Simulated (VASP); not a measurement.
Input of a VASP 6.6.1 run:

File POSCAR:

```
H14SO6
1.0
    6.2144650000      0.0000000000      0.0000000000
    0.0000000000      6.2144650000      0.0000000000
    0.0000000000      0.0000000000      6.2144650000
O H S
6 14 1
Direct
    0.0322151625      1.1407418016      0.7021038818
    0.1477842421      0.7922323161      0.9973988107
    0.6486640443      0.1055118984      0.5258859773
    0.4325231536      0.6871548878      0.3586632156
    0.2201315801      0.5359753414      0.6739276832
    0.5631377761      0.3734673862      0.8985809720
   -0.1092290326      1.0847595087      0.6956351029
    0.1065739368      1.0481352779      0.8020481248
    0.0475664438      0.7088944905      1.0777918936
    0.1699904980      0.7178574503      0.8592855539
    0.7239561249      0.1487014570      0.3916185866
    0.5727604870     -0.0164455025      0.4792367485
    0.3254664722      0.7179057248      0.2259245164
    0.5590183548      0.6608453020      0.2739737049
    0.2551788448      0.5767189935      0.5269962901
    0.1231803542      0.4149834298      0.6991591392
    0.4933168020      0.3288939595      0.7739845667
    0.4812481847      0.5167138281      0.9104725829
    0.8247049424      0.3739984053      0.0434148394
    1.1070784050      0.2764357028      0.1463520995
    0.9231044024      0.3660974839      0.2301243953
```

Contents of INCAR.step1:

```
PREC     = Accurate       # precision mode
ENCUT    = 580            # plane-wave cutoff, eV
ISMEAR   = -1             # smearing method
SIGMA    = 0.02           # smearing width, eV
LREAL    = F              # projectors in reciprocal space
LASPH    = T              # aspherical terms in the spheres
NELM     = 120            # most SCF steps
NBANDS   = 44             # bands
GGA      = PE             # functional
ALGO     = Normal         # electronic algorithm
EDIFF    = 1E-5           # SCF threshold, eV
LWAVE    = T              # write WAVECAR
LCHARG   = F              # write CHGCAR
GGA_COMPAT= F
```

INCAR.step2

```
PREC     = Accurate       # precision mode
ENCUT    = 580            # plane-wave cutoff, eV
EDIFF    = 1E-6           # SCF threshold, eV
ISMEAR   = -1             # smearing method
SIGMA    = 0.02           # smearing width, eV
LREAL    = F              # projectors in reciprocal space
LASPH    = T              # aspherical terms in the spheres
NELM     = 120            # most SCF steps
ALGO     = Normal         # electronic algorithm
ISIF     = 2              # what is computed and relaxed
LWAVE    = F              # write WAVECAR
LCHARG   = T              # write CHGCAR
METAGGA  = R2SCAN         # meta-GGA
LMIXTAU  = T            
IVDW     = 12             # dispersion correction
VDW_S6   = 1.0          
VDW_S8   = 0.78981345   
VDW_A1   = 0.49484001   
VDW_A2   = 5.73083694   
LELF     = T              # ELF
LVHAR    = T            
NBANDS   = 44             # bands
ISTART   = 1            
GGA_COMPAT= F
```

File KPOINTS:

```
regular mesh
0
Gamma
  1 1 1
```

Potentials or basis: VASP PAW PBE potentials, release 64 (O, H, S).

Run with:

```bash
$ cat potpaw_PBE.64/O/POTCAR potpaw_PBE.64/H/POTCAR potpaw_PBE.64/S/POTCAR > POTCAR
$ cp INCAR.step1 INCAR
$ mpirun -np 1 vasp_gam > vasp.out
$ cp INCAR.step2 INCAR
$ mpirun -np 1 vasp_gam > vasp.out
```

Question: Predict the pressure.

Answer: 0.9 GPa.

Question: Predict the dispersion energy per atom.

Answer: -0.018 eV.

Stress tensor (GPa, compression positive):
```
1.44 2.54 0.45
2.54 0.33 0.71
0.45 0.71 0.93
```

Caveat: the k points lie up to 1.01 Å⁻¹ apart, too coarse for converged energies, forces and pressures; the atoms stand as in a frame of molecular dynamics; the PAW data sets were made with another functional, which shifts forces and pressure a little.

The r2SCAN+D3(BJ) single point behind this (21 atoms in its input) took 1.7 min (wall time) on one MPI rank of Intel Xeon 8481C. The host was shared with other jobs, which can slow a run.
